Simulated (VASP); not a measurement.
# W (Cm) in VASP: single point with PBEsol

Aim: the single point of W with PBEsol.

Everything below comes from runs of VASP 6.6.1. Logs are shortened: lines on timing, memory, paths and dates and some standing lists are left out, and cuts for length are marked.

### Step 1. The cell of the first run

The typed cell holds 7 atoms: a = 5.481 Å, b = 5.481 Å, c = 5.481 Å, α = 109.47°, β = 109.47°, γ = 109.47°.

### Step 2. Single point, PBEsol

The input, INCAR:

```
PREC = Accurate
ENCUT = 400
EDIFF = 1E-6
ISMEAR = -1
SIGMA = 0.1
LREAL = F
LASPH = T
NELM = 120
ALGO = Normal
ISIF = 2
LWAVE = F
LCHARG = T
GGA = PS
LELF = T
LVHAR = T
NBANDS = 58
GGA_COMPAT = F
```

The input, KPOINTS:

```
regular mesh
0
Gamma
  2 2 2
```

The input, POSCAR:

```
W
1.0
   -3.1646900000      3.1646900000      3.1646900000
    3.1646900000     -3.1646900000      3.1646900000
    3.1646900000      3.1646900000     -3.1646900000
W
7
Direct
   -0.0005837855     -0.0005837855      0.1714591319
    0.0004128366      0.4987319453      0.0084344754
    0.0003806060      0.5459684835      0.5045803854
    0.4987319453      0.0004128366      0.0084344754
    0.5459684835      0.0003806060      0.5045803854
    0.4547282672      0.4547282672     -0.0402800906
    0.5003616468      0.5003616468      0.5094577984
```

Potentials or basis: VASP PAW PBE potentials, release 64 (W_sv).

Run with:

```bash
$ cat potpaw_PBE.64/W_sv/POTCAR > POTCAR
$ mpirun -np 1 vasp_std > vasp.out
```

OUTCAR:

```text
PREC = Accurate
   ENCUT = 400
   EDIFF = 1E-6
   ISMEAR = -1
   LREAL = F
   LASPH = T
   NELM = 120
   ISIF = 2
   GGA = PS

 ion  position               nearest neighbor table
   1  0.999  0.999  0.171-   7 2.59   2 2.59   4 2.59   6 2.93   3 2.94   5 2.94   7 3.15   2 3.15
                             4 3.15
   2  0.000  0.499  0.008-   1 2.59   3 2.64   6 2.67   5 2.67   5 2.83   6 2.83   3 2.86   1 3.15
                             7 3.16   4 3.16   4 3.16   7 3.17
   3  0.000  0.546  0.505-   2 2.64   4 2.67   7 2.68   7 2.83   4 2.83   2 2.86   1 2.94   6 3.19
                             5 3.19   5 3.19   6 3.19
   4  0.499  0.000  0.008-   1 2.59   5 2.64   6 2.67   3 2.67   3 2.83   6 2.83   5 2.86   1 3.15
                             7 3.16   2 3.16   2 3.16   7 3.17
   5  0.546  0.000  0.505-   4 2.64   2 2.67   7 2.68   7 2.83   2 2.83   4 2.86   1 2.94   6 3.19
                             3 3.19   3 3.19   6 3.19
   6  0.455  0.455  0.960-   7 2.65   4 2.67   2 2.67   4 2.83   2 2.83   7 2.86   1 2.93   5 3.19
                             3 3.19   5 3.19   3 3.19
   7  0.500  0.500  0.509-   1 2.59   6 2.65   3 2.68   5 2.68   3 2.83   5 2.83   6 2.86   1 3.15
                             2 3.16   4 3.16   4 3.17   2 3.17

  LATTYP: Found a body centered cubic cell.
 ALAT       =     6.3293800000

  Lattice vectors:

 A1 = (  -3.1646900000,   3.1646900000,   3.1646900000)
 A2 = (   3.1646900000,  -3.1646900000,   3.1646900000)
 A3 = (   3.1646900000,   3.1646900000,  -3.1646900000)

Analysis of symmetry for initial positions (statically):
=====================================================================
 Subroutine PRICEL returns:
 Original cell was already a primitive cell.

 Routine SETGRP: Setting up the symmetry group for a
 body centered cubic supercell.

 Subroutine GETGRP returns: Found  2 space group operations
 (whereof  2 operations were pure point group operations)
 out of a pool of 48 trial point group operations.

The static configuration has the point symmetry C_1h.

Analysis of symmetry for dynamics (positions and initial velocities):
=====================================================================
 Subroutine PRICEL returns:
 Original cell was already a primitive cell.

 Routine SETGRP: Setting up the symmetry group for a
 body centered cubic supercell.

 Subroutine GETGRP returns: Found  2 space group operations
 (whereof  2 operations were pure point group operations)
 out of a pool of 48 trial point group operations.

The dynamic configuration has the point symmetry C_1h.

 Subroutine INISYM returns: Found  2 space group operations
 (whereof  2 operations are pure point group operations),
 and found     1 'primitive' translations

----------------------------------------------------------------------------------------

                                     Primitive cell

  volume of cell :     126.7808

  direct lattice vectors                    reciprocal lattice vectors
    -3.164690000  3.164690000  3.164690000     0.000000000  0.157993358  0.157993358
     3.164690000 -3.164690000  3.164690000     0.157993358  0.000000000  0.157993358
     3.164690000  3.164690000 -3.164690000     0.157993358  0.157993358  0.000000000

  length of vectors
     5.481403870  5.481403870  5.481403870     0.223436350  0.223436350  0.223436350

  position of ions in fractional coordinates (direct lattice)
     0.999416215  0.999416215  0.171459132
     0.000412837  0.498731945  0.008434475
     0.000380606  0.545968483  0.504580385
     0.498731945  0.000412837  0.008434475
     0.545968483  0.000380606  0.504580385
     0.454728267  0.454728267  0.959719909
     0.500361647  0.500361647  0.509457798

  ion indices of the primitive-cell ions
   primitive index   ion index
                 1           1
                 2           2
                 3           3
                 4           4
                 5           5
                 6           6
                 7           7

----------------------------------------------------------------------------------------

 KPOINTS: regular mesh

Automatic generation of k-mesh.
 Grid dimensions read from file:
 generate k-points for:    2    2    2

 Generating k-lattice:

  Cartesian coordinates                     Fractional coordinates (reciprocal lattice)
     0.000000000  0.078996679  0.078996679     0.500000000  0.000000000  0.000000000
     0.078996679  0.000000000  0.078996679     0.000000000  0.500000000  0.000000000
     0.078996679  0.078996679  0.000000000     0.000000000  0.000000000  0.500000000

  Length of vectors
     0.111718175  0.111718175  0.111718175

  Shift w.r.t. Gamma in fractional coordinates (k-lattice)
     0.000000000  0.000000000  0.000000000

 Subroutine IBZKPT returns following result:
 ===========================================

 Found      6 irreducible k-points:

 Following reciprocal coordinates:
            Coordinates               Weight
  0.000000  0.000000  0.000000      1.000000
  0.500000  0.000000  0.000000      2.000000
  0.000000  0.000000  0.500000      1.000000
  0.500000  0.000000  0.500000      2.000000
  0.500000  0.500000  0.000000      1.000000
  0.500000  0.500000  0.500000      1.000000
   k-points           NKPTS =      6   k-points in BZ     NKDIM =      6   number of bands    NBANDS=     58
   number of dos      NEDOS =    301   number of ions     NIONS =      7
   total plane-waves  NPLWV =  46656
   dimension x,y,z NGX =    36 NGY =   36 NGZ =   36
   dimension x,y,z NGXF=    72 NGYF=   72 NGZF=   72
   ions per type =               7
   NGX,Y,Z   is equivalent  to a cutoff of  10.92, 10.92, 10.92 a.u.
   NGXF,Y,Z  is equivalent  to a cutoff of  21.84, 21.84, 21.84 a.u.
 SYSTEM =  unknown system
   PREC   = accura    normal or accurate (medium, high low for compatibility)
   ISTART =      0    job   : 0-new  1-cont  2-samecut
   ICHARG =      2    charge: 1-file 2-atom 10-const
   ISPIN  =      1    spin polarized calculation?
   LNONCOLLINEAR =      F non collinear calculations
   LSORBIT =      F    spin-orbit coupling
   LASPH  =      T    aspherical Exc in radial PAW
   ENCUT  =  400.0 eV  29.40 Ry    5.42 a.u.   8.94  8.94  8.94*2*pi/ulx,y,z
   NELM   =    120;   NELMIN=  2; NELMDL= -5     # of ELM steps
   EDIFF  = 0.1E-05   stopping-criterion for ELM
   LREAL  =      F    real-space projection
   EDIFFG = 0.1E-04   stopping-criterion for IOM
   NSW    =      0    number of steps for IOM
   IBRION =     -1    ionic relax: 0-MD 1-quasi-New 2-CG
   NFREE  =      0    steps in history (QN), initial steepest desc. (CG)
   ISIF   =      2    stress and relaxation
   ISYM   =      2    0-nonsym 1-usesym 2-fastsym
   POTIM  = 0.5000    time-step for ionic-motion
   TEBEG  =    0.0;   TEEND  =   0.0 temperature during run
   PSTRESS=    0.0 pullay stress
   NELECT =      98.0000    total number of electrons
   NUPDOWN=      -1.0000    fix difference up-down
   EMIN   =  10.00;   EMAX   =-10.00  energy-range for DOS
   EFERMI =   0.00;   METHOD = LEGACY
   ISMEAR =    -1;   SIGMA  =   0.10  broadening in eV -4-tet -1-fermi 0-gaus
   EFERMI_NEDOS =   21; number of points for ismear=-14 and -15
   IALGO  =     38    algorithm
   IMIX   =      4    mixing-type and parameters
     AMIX     =   0.40;   BMIX     =  1.00
     AMIX_MAG =   1.60;   BMIX_MAG =  1.00
  volume/ion in A,a.u.               =      18.11       122.22
  Fermi-wavevector in a.u.,A,eV,Ry     =   1.502447  2.839212 30.713050  2.257345
  Thomas-Fermi vector in A             =   2.613686
   LORBIT       =      0    0 simple, 1 ext, 2 COOP (PROOUT), +10 PAW based schemes
   GGA     = PS    functional components
   LHFCALC =     F    Hartree Fock is set to
   AEXX    =    0.0000 exact exchange contribution
   IVDW    =     0    specifies the selected vdW correction
   LEPSILON=     F    determine dielectric tensor
   LRPA    =     F    only Hartree local field effects (RPA)
 non-spin polarized calculation
  energy-cutoff  :      400.00
  volume of cell :      126.78
 maximum number of plane-waves:      2318
 NGX is ok and might be reduce to    36

 number of electron      98.0000004 magnetization

 Free energy of the ion-electron system (eV)
  ---------------------------------------------------
  ext. energy  EPLUGINS =         0.00000000
  ---------------------------------------------------
  free energy    TOTEN  =       -91.49957150 eV

  energy without entropy =      -91.37883543  energy(sigma->0) =      -91.43920346

 E-fermi :   9.1894     XC(G=0): -12.8894

 val. band max:        9.1178278053   @ k =   0.5000   0.0000   0.5000
 cond. band min:       9.4346524332   @ k =   0.5000   0.0000   0.0000
 fundamental gap:      0.3168246279
 Fermi energy:         9.1893818672

 k-point     1 :       0.0000    0.0000    0.0000
  band No.  band energies     occupation
      1     -64.8133      2.00000
      2     -64.7651      2.00000
      3     -64.7621      2.00000
      4     -64.7555      2.00000
      5     -64.4492      2.00000
      6     -64.4404      2.00000
[... 50 lines left out ...]
     57      11.5551      0.00000
     58      12.5420      0.00000

 k-point     2 :       0.5000    0.0000    0.0000
  band No.  band energies     occupation
      1     -64.7836      2.00000
      2     -64.7797      2.00000
      3     -64.7683      2.00000
      4     -64.7562      2.00000
      5     -64.4483      2.00000
      6     -64.4392      2.00000
[... 50 lines left out ...]
     57      11.2757      0.00000
     58      11.7541      0.00000

 k-point     3 :       0.0000    0.0000    0.5000
  band No.  band energies     occupation
      1     -64.7915      2.00000
      2     -64.7721      2.00000
      3     -64.7668      2.00000
      4     -64.7557      2.00000
      5     -64.4486      2.00000
      6     -64.4386      2.00000
[... 50 lines left out ...]
     57      11.2385      0.00000
     58      11.4737      0.00000

 k-point     4 :       0.5000    0.0000    0.5000
  band No.  band energies     occupation
      1     -64.7911      2.00000
      2     -64.7761      2.00000
      3     -64.7629      2.00000
      4     -64.7559      2.00000
      5     -64.4499      2.00000
      6     -64.4391      2.00000
[... 50 lines left out ...]
     57      11.2405      0.00000
     58      11.4751      0.00000

 k-point     5 :       0.5000    0.5000    0.0000
  band No.  band energies     occupation
      1     -64.7837      2.00000
      2     -64.7817      2.00000
      3     -64.7658      2.00000
      4     -64.7566      2.00000
      5     -64.4499      2.00000
      6     -64.4382      2.00000
[... 50 lines left out ...]
     57      11.2727      0.00000
     58      11.7199      0.00000

 k-point     6 :       0.5000    0.5000    0.5000
  band No.  band energies     occupation
      1     -64.7777      2.00000
      2     -64.7729      2.00000
      3     -64.7681      2.00000
      4     -64.7567      2.00000
      5     -64.4580      2.00000
      6     -64.4493      2.00000
[... 50 lines left out ...]
     57      10.7116      0.00000
     58      10.7327      0.00000

------------------------ aborting loop because EDIFF is reached ----------------------------------------

  FORCE on cell =-STRESS in cart. coord.  units (eV):
  Direction    XX          YY          ZZ          XY          YZ          ZX
  --------------------------------------------------------------------------------------
  -------------------------------------------------------------------------------------
  Total       -9.8776628     -9.8776628     -9.8384246     -0.3068469      0.3444018      0.3444023
  in kB     -124.8277851   -124.8277851   -124.3319166     -3.8777412      4.3523372      4.3523426
  external PRESSURE =    -124.6624956 kB  Pullay stress =       0.0000000 kB

 VOLUME and BASIS-vectors are now :
 -----------------------------------------------------------------------------
  energy-cutoff  :      400.00
  volume of cell :      126.78
      direct lattice vectors                 reciprocal lattice vectors
    -3.164690000  3.164690000  3.164690000     0.000000000  0.157993358  0.157993358
     3.164690000 -3.164690000  3.164690000     0.157993358  0.000000000  0.157993358
     3.164690000  3.164690000 -3.164690000     0.157993358  0.157993358  0.000000000

 POSITION                                       TOTAL-FORCE (eV/Angst)
 -----------------------------------------------------------------------------------
      0.54262      0.54262      5.78307        -0.137879     -0.137879      0.137017
      1.60372     -1.55033      1.55295         0.015262      0.012987     -0.038823
      3.32346     -0.12978      0.13219         0.063524      0.012306     -0.029428
     -1.55033      1.60372      1.55295         0.012987      0.015262     -0.038823
     -0.12978      3.32346      0.13219         0.012306      0.063524     -0.029428
      3.03722      3.03722     -0.15907        -0.004299     -0.004299     -0.037574
      1.61228      1.61228      1.55470         0.038099      0.038099      0.037058
 -----------------------------------------------------------------------------------
    total drift:                               -0.000241     -0.000241      0.000610

  FREE ENERGIE OF THE ION-ELECTRON SYSTEM (eV)
  ---------------------------------------------------
  free  energy   TOTEN  =       -91.4995715014 eV

  energy  without entropy=      -91.3788354265  energy(sigma->0) =      -91.43920346
```

It took 47 s on 1 thread of Intel Xeon 8481C, shared host; peak memory 0.2 GiB.

Results:

| Item | Value |
| --- | --- |
| Free energy | -91.4996 eV |
| Pressure | -12.5 GPa |
| Largest force | 0.238 eV/Å |
| Band gap on the k mesh | zero (bands 49 and 50 overlap by 1.06 eV) |

Forces on the atoms (eV/Å):
```
W   -0.138 -0.138  0.137
W    0.015  0.013 -0.039
W    0.064  0.012 -0.029
W    0.013  0.015 -0.039
W    0.012  0.064 -0.029
W   -0.004 -0.004 -0.038
W    0.038  0.038  0.037
```

Levels at points of the mesh, in eV from the Fermi level:
| k point | band 45 | band 46 | band 47 | band 48 | band 49 | band 50 | band 51 | band 52 | band 53 | band 54 |
| --- | --- | --- | --- | --- | --- | --- | --- | --- | --- | --- |
| (0.00, 0.00, 0.00) | -0.37 | -0.36 | 0.27 | 0.29 | 0.93 | 1.55 | 1.77 | 1.78 | 2.17 | 2.17 |
| (0.50, 0.00, 0.00) | -1.27 | -1.20 | -1.12 | -0.84 | -0.50 | 0.25 | 0.90 | 1.41 | 1.43 | 1.53 |
| (0.00, 0.00, 0.50) | -1.20 | -0.99 | -0.90 | -0.78 | -0.45 | -0.08 | 0.66 | 0.88 | 0.89 | 1.36 |
| (0.50, 0.00, 0.50) | -1.18 | -1.00 | -0.90 | -0.79 | -0.44 | -0.07 | 0.65 | 0.87 | 0.90 | 1.37 |
| (0.50, 0.50, 0.00) | -1.28 | -1.20 | -1.12 | -0.85 | -0.50 | 0.27 | 0.90 | 1.41 | 1.43 | 1.55 |
| (0.50, 0.50, 0.50) | -1.27 | -1.26 | -0.41 | -0.40 | -0.28 | -0.14 | 0.42 | 0.44 | 0.52 | 0.64 |

Caveat: the k points lie up to 0.70 Å⁻¹ apart, too coarse for converged energies and pressures of a metal; the PAW data sets were made with another functional, which shifts forces and pressure a little; spin-orbit coupling is left out, which moves the levels of the heavy elements.

The gap in the log of VASP goes by the Fermi energy; the results here count the filled bands.